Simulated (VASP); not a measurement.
# YSiF3 (P4/mbm) in VASP: single point with PBE

Aim: the single point of YSiF3 with PBE.

Everything below comes from runs of VASP 6.6.1. Logs are shortened: lines on timing, memory, paths and dates and some standing lists are left out, and cuts for length are marked.

## Step 1: The cell of the first run

Symmetry: P4/mbm, No. 127, tetragonal system. The conventional cell has a = 7.985 Å, b = 7.985 Å, c = 3.716 Å, α = 90.00°, β = 90.00°, γ = 90.00°. Within 3.0 Å of Y (site symmetry mmm) lie 4 F at 2.24 Å. Within 2.5 Å of Si (site symmetry 4/m) lie 2 F at 1.86 Å. F (site symmetry m2m) has 2 Y at 2.24 Å and 1 F at 2.49 Å within 3.0 Å. F (site symmetry 4/m) has 2 Si at 1.86 Å within 2.5 Å.

## Step 2: Single point, PBE

File INCAR:

```
SYSTEM = YSiF3
  ALGO = Normal
  EDIFF = 1E-7
  ENCUT = 520
  GGA = PE
  ISIF = 2
  ISMEAR = 0
  LASPH = .TRUE.
  LCHARG = .FALSE.
  LREAL = .FALSE.
  LWAVE = .FALSE.
  NBANDS = 47
  NELM = 100
  PREC = Accurate
  SIGMA = 0.1
```

File KPOINTS:

```
k-points
0
G
  6 6 10
  0 0 0
```

File POSCAR:

```
YSiF3
1.0
    7.9849332057      0.0000000000      0.0000000000
    0.0000000000      7.9849332057      0.0000000000
    0.0000000000      0.0000000000      3.7160857336
Y Si F
2 2 6
Direct
    0.0000000000      0.5000000000      0.5000000000
    0.5000000000      0.0000000000      0.5000000000
    0.5000000000      0.5000000000      0.0000000000
    0.0000000000      0.0000000000      0.0000000000
    0.8896486241      0.3896486241      0.0000000000
    0.6103513759      0.8896486241      0.0000000000
    0.5000000000      0.5000000000      0.5000000000
    0.1103513759      0.6103513759      0.0000000000
    0.3896486241      0.1103513759      0.0000000000
    0.0000000000      0.0000000000      0.5000000000
```

Potentials or basis: VASP PAW PBE potentials, release 64 (Y_sv, Si, F).

The run is started by

```console
$ cat potpaw_PBE.64/Y_sv/POTCAR potpaw_PBE.64/Si/POTCAR potpaw_PBE.64/F/POTCAR > POTCAR
$ mpirun -np 1 vasp_std > vasp.out
```

OUTCAR:

```text
SYSTEM = YSiF3
   EDIFF = 1E-7
   ENCUT = 520
   GGA = PE
   ISIF = 2
   ISMEAR = 0
   LASPH = .TRUE.
   LREAL = .FALSE.
   NELM = 100
   PREC = Accurate

 ion  position               nearest neighbor table
   1  0.000  0.500  0.500-   5 2.24   8 2.24   5 2.24   8 2.24
   2  0.500  0.000  0.500-   6 2.24   9 2.24   6 2.24   9 2.24
   3  0.500  0.500  0.000-   7 1.86   7 1.86
   4  0.000  0.000  0.000-  10 1.86  10 1.86
   5  0.890  0.390  0.000-   1 2.24   1 2.24
   6  0.610  0.890  0.000-   2 2.24   2 2.24
   7  0.500  0.500  0.500-   3 1.86   3 1.86
   8  0.110  0.610  0.000-   1 2.24   1 2.24
   9  0.390  0.110  0.000-   2 2.24   2 2.24
  10  0.000  0.000  0.500-   4 1.86   4 1.86

  LATTYP: Found a simple tetragonal cell.
 ALAT       =     7.9849332057
 C/A-ratio  =     0.4653872034

  Lattice vectors:

 A1 = (   7.9849332057,   0.0000000000,   0.0000000000)
 A2 = (   0.0000000000,   7.9849332057,   0.0000000000)
 A3 = (   0.0000000000,   0.0000000000,   3.7160857336)

Analysis of symmetry for initial positions (statically):
=====================================================================
 Subroutine PRICEL returns:
 Original cell was already a primitive cell.

 Routine SETGRP: Setting up the symmetry group for a
 simple tetragonal supercell.

 Subroutine GETGRP returns: Found 16 space group operations
 (whereof  8 operations were pure point group operations)
 out of a pool of 16 trial point group operations.

The static configuration has the point symmetry C_4h.
 The point group associated with its full space group is D_4h.

Analysis of symmetry for dynamics (positions and initial velocities):
=====================================================================
 Subroutine PRICEL returns:
 Original cell was already a primitive cell.

 Routine SETGRP: Setting up the symmetry group for a
 simple tetragonal supercell.

 Subroutine GETGRP returns: Found 16 space group operations
 (whereof  8 operations were pure point group operations)
 out of a pool of 16 trial point group operations.

The dynamic configuration has the point symmetry C_4h.
 The point group associated with its full space group is D_4h.

 Subroutine INISYM returns: Found 16 space group operations
 (whereof  8 operations are pure point group operations),
 and found     1 'primitive' translations

[... 115 lines left out ...]
   NFREE  =      0    steps in history (QN), initial steepest desc. (CG)
   ISIF   =      2    stress and relaxation
   ISYM   =      2    0-nonsym 1-usesym 2-fastsym
   POTIM  = 0.5000    time-step for ionic-motion
   TEBEG  =    0.0;   TEEND  =   0.0 temperature during run
   PSTRESS=    0.0 pullay stress
   NELECT =      72.0000    total number of electrons
   NUPDOWN=      -1.0000    fix difference up-down
   EMIN   =  10.00;   EMAX   =-10.00  energy-range for DOS
   EFERMI =   0.00;   METHOD = LEGACY
   ISMEAR =     0;   SIGMA  =   0.10  broadening in eV -4-tet -1-fermi 0-gaus
   EFERMI_NEDOS =   21; number of points for ismear=-14 and -15
   IALGO  =     38    algorithm
   IMIX   =      4    mixing-type and parameters
     AMIX     =   0.40;   BMIX     =  1.00
     AMIX_MAG =   1.60;   BMIX_MAG =  1.00
  volume/ion in A,a.u.               =      23.69       159.89
  Fermi-wavevector in a.u.,A,eV,Ry     =   1.100634  2.079897 16.482030  1.211395
  Thomas-Fermi vector in A             =   2.237048
   LORBIT       =      0    0 simple, 1 ext, 2 COOP (PROOUT), +10 PAW based schemes
   GGA     = PE    functional components
   LHFCALC =     F    Hartree Fock is set to
   AEXX    =    0.0000 exact exchange contribution
   IVDW    =     0    specifies the selected vdW correction
   LEPSILON=     F    determine dielectric tensor
   LRPA    =     F    only Hartree local field effects (RPA)
 non-spin polarized calculation
 Gauss-broadening in eV      SIGMA  =   0.10
  energy-cutoff  :      520.00
  volume of cell :      236.93
 maximum number of plane-waves:      6416
 NGX is ok and might be reduce to    60

 number of electron      71.9999952 magnetization

 Free energy of the ion-electron system (eV)
  ---------------------------------------------------
  ext. energy  EPLUGINS =         0.00000000
  ---------------------------------------------------
  free energy    TOTEN  =       -54.02713173 eV

  energy without entropy =      -54.00255572  energy(sigma->0) =      -54.01484373

 E-fermi :   2.1640     XC(G=0):  -7.7404

 val. band max:        2.1634451112   @ k =   0.1667   0.1667   0.4000
 cond. band min:       2.1748809184   @ k =   0.1667   0.0000   0.5000
 fundamental gap:      0.0114358072
 Fermi energy:         2.1639814792

 k-point     1 :       0.0000    0.0000    0.0000
  band No.  band energies     occupation
      1     -42.7082      2.00000
      2     -42.7081      2.00000
      3     -24.5057      2.00000
      4     -24.5047      2.00000
      5     -24.0338      2.00000
      6     -24.0338      2.00000
[... 1189 lines left out ...]
     46       4.0291      0.00000
     47       5.5231      0.00000

 [... further k-points ...]

------------------------ aborting loop because EDIFF is reached ----------------------------------------

  FORCE on cell =-STRESS in cart. coord.  units (eV):
  Direction    XX          YY          ZZ          XY          YZ          ZX
  --------------------------------------------------------------------------------------
  -------------------------------------------------------------------------------------
  Total       -0.1943961     -0.1943961      0.3136954      0.0000000     -0.0000000      0.0000000
  in kB       -1.3145277     -1.3145277      2.1212428      0.0000000     -0.0000000      0.0000000
  external PRESSURE =      -0.1692709 kB  Pullay stress =       0.0000000 kB

 VOLUME and BASIS-vectors are now :
 -----------------------------------------------------------------------------
  energy-cutoff  :      520.00
  volume of cell :      236.93
      direct lattice vectors                 reciprocal lattice vectors
     7.984933206  0.000000000  0.000000000     0.125235863  0.000000000  0.000000000
     0.000000000  7.984933206  0.000000000     0.000000000  0.125235863  0.000000000
     0.000000000  0.000000000  3.716085734     0.000000000  0.000000000  0.269100358

 POSITION                                       TOTAL-FORCE (eV/Angst)
 -----------------------------------------------------------------------------------
      0.00000      3.99247      1.85804         0.000000      0.000000      0.000000
      3.99247      0.00000      1.85804         0.000000      0.000000      0.000000
      3.99247      3.99247      0.00000         0.000000      0.000000      0.000000
      0.00000      0.00000      0.00000         0.000000      0.000000      0.000000
      7.10378      3.11132      0.00000        -0.007621     -0.007621      0.000000
      4.87361      7.10378      0.00000         0.007621     -0.007621     -0.000000
      3.99247      3.99247      1.85804         0.000000      0.000000      0.000000
      0.88115      4.87361      0.00000         0.007621      0.007621      0.000000
      3.11132      0.88115      0.00000        -0.007621      0.007621      0.000000
      0.00000      0.00000      1.85804         0.000000      0.000000      0.000000
 -----------------------------------------------------------------------------------
    total drift:                               -0.000000     -0.000000      0.000000

  FREE ENERGIE OF THE ION-ELECTRON SYSTEM (eV)
  ---------------------------------------------------
  free  energy   TOTEN  =       -54.0271317331 eV

  energy  without entropy=      -54.0025557197  energy(sigma->0) =      -54.01484373
```

OSZICAR:

```text
N       E                     dE             d eps       ncg     rms          rms(c)
DAV:   1     0.558717614359E+03    0.55872E+03   -0.35727E+04  5648   0.138E+03
DAV:   2    -0.871464829944E+01   -0.56743E+03   -0.55293E+03  7192   0.349E+02
[... 10 lines left out ...]
DAV:  13    -0.540271091934E+02   -0.66072E-04   -0.14734E-04  7283   0.516E-02    0.237E-02
DAV:  14    -0.540271311332E+02   -0.21940E-04   -0.57450E-05  6711   0.317E-02    0.228E-02
DAV:  15    -0.540271339245E+02   -0.27913E-05   -0.97715E-06  7410   0.148E-02    0.120E-02
DAV:  16    -0.540271315955E+02    0.23290E-05   -0.10743E-05  7405   0.136E-02    0.379E-03
DAV:  17    -0.540271315707E+02    0.24800E-07   -0.18669E-06  7580   0.500E-03    0.393E-03
DAV:  18    -0.540271317488E+02   -0.17810E-06   -0.24746E-07  4962   0.229E-03    0.679E-04
DAV:  19    -0.540271317331E+02    0.15676E-07   -0.47886E-08  3780   0.919E-04
   1 F= -.54027132E+02 E0= -.54014844E+02  d E =-.245760E-01
```

It took 6.2 min on 1 thread of Intel Xeon 6975P-C (Granite Rapids), shared host; peak memory 0.67 GiB.

What came out:

```yaml
Free_energy: -54.0271 eV
Pressure: 0.0 GPa
Largest_force: 0.011 eV/Å
Band_gap_on_the_k_mesh: zero (bands 36 and 37 overlap by 0.13 eV)
```

Forces in eV/Å, atoms in the order of the input:
```
Y    0.000  0.000  0.000
Y    0.000  0.000  0.000
Si   0.000  0.000  0.000
Si   0.000  0.000  0.000
F   -0.008 -0.008  0.000
F    0.008 -0.008  0.000
F    0.000  0.000  0.000
F    0.008  0.008  0.000
F   -0.008  0.008  0.000
F    0.000  0.000  0.000
```

Levels at points of the mesh, in eV from the Fermi level:
| k point | band 32 | band 33 | band 34 | band 35 | band 36 | band 37 | band 38 | band 39 | band 40 | band 41 |
| --- | --- | --- | --- | --- | --- | --- | --- | --- | --- | --- |
| (0.00, 0.00, 0.00) | -5.85 | -5.72 | -5.11 | -0.16 | -0.13 | 0.17 | 0.17 | 0.82 | 0.82 | 1.51 |
| (0.50, 0.00, 0.00) | -5.94 | -5.28 | -5.28 | -0.59 | -0.59 | 0.34 | 0.34 | 1.14 | 1.14 | 1.53 |
| (0.50, 0.50, 0.00) | -5.99 | -5.23 | -5.23 | -0.97 | -0.97 | 0.74 | 0.74 | 1.32 | 1.32 | 1.86 |
| (0.00, 0.00, 0.50) | -6.03 | -2.50 | -2.20 | -0.17 | -0.17 | -0.05 | 0.21 | 0.21 | 0.62 | 0.82 |
| (0.50, 0.00, 0.50) | -6.03 | -2.34 | -2.34 | -0.03 | -0.03 | 0.03 | 0.03 | 0.41 | 0.41 | 0.95 |
| (0.50, 0.50, 0.50) | -6.02 | -2.32 | -2.32 | -0.30 | -0.30 | 0.30 | 0.30 | 0.58 | 0.58 | 1.03 |
